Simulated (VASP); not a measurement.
Input of a VASP 6.6.1 run:

The input INCAR:

```
SYSTEM = MgSe
ALGO = Normal ; EDIFF = 1E-8
ENCUT = 520 ; GGA = PE
GGA_COMPAT = .False. ; ISIF = 2
ISMEAR = -1 ; LASPH = .True.
LCHARG = .False. ; LEFG = .True.
LREAL = .False. ; LWAVE = .False.
NBANDS = 16 ; NELM = 120
PREC = Accurate ; SIGMA = 0.01
```

File KPOINTS:

```
k-points
0
Gamma
  7 7 4
  0 0 0
```

File POSCAR:

```
MgSe
1.0
    4.2354921244      0.0000000000      0.0000000000
   -2.1177460622      3.6680437772      0.0000000000
    0.0000000000      0.0000000000      6.8393648995
Mg Se
2 2
Direct
    0.6666666667      0.3333333333      0.4983122400
    0.3333333333      0.6666666667      0.9983122400
    0.6666666667      0.3333333333      0.8766877600
    0.3333333333      0.6666666667      0.3766877600
```

Potentials or basis: VASP PAW PBE potentials, release 64 (Mg, Se).

Command:

```console
$ cat potpaw_PBE.64/Mg/POTCAR potpaw_PBE.64/Se/POTCAR > POTCAR
$ mpirun -np 1 vasp_std > vasp.out
```

(1) Predict the pressure.

(2) Estimate the band gap on the k mesh.

## Answers

(1) 0.6 GPa.

(2) 2.62 eV.

Caveat: without QUAD_EFG the Cq values of the log hold for a quadrupole moment of 1 mb, not for the nuclei.

The VASP run behind this (4 atoms in its input) took 22 s of wall time on one MPI rank of Intel Xeon 6975P-C (Granite Rapids). The host was shared with other jobs, which can slow a run.
